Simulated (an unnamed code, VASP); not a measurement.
**Two plane-wave programs on Se**

```xyz
1
Lattice="2.8665 0.0000 0.0000 0.0000 2.8665 0.0000 0.0000 0.0000 2.8665" Properties=species:S:1:pos:R:3 pbc="T T T"
Se    0.0000    0.0000    0.0000
```

Alike in both runs: task relaxation of cell and atoms; functional LDA; k mesh 11 × 11 × 11; occupations fermi-dirac, width 0.1 eV; no spin polarisation.

|  | VASP | unnamed code |
| --- | --- | --- |
| version | VASP 6.6.1 | unnamed code |
| potentials or method | VASP PAW LDA potentials, release 64 (Se), cutoff 600 eV | plane waves (420 eV) with PAW, scalar-relativistic |
| valence electrons in the cell | 6 | 16 |

|  | VASP | unnamed code | unnamed code less VASP |
| --- | --- | --- | --- |
| relaxed volume (Å³/atom) | 21.29 | 21.24 | -0.043 |
| relaxed cell length with the largest relative difference (Å) | 2.771 | 2.769 | -0.0019 |

LDA's correlation is that of Perdew and Zunger in VASP and of Perdew and Wang (1992) in the unnamed code. VASP's potentials hold 6 valence electrons a cell and the unnamed code's 16, so a difference there can come from the potentials and not from the codes.
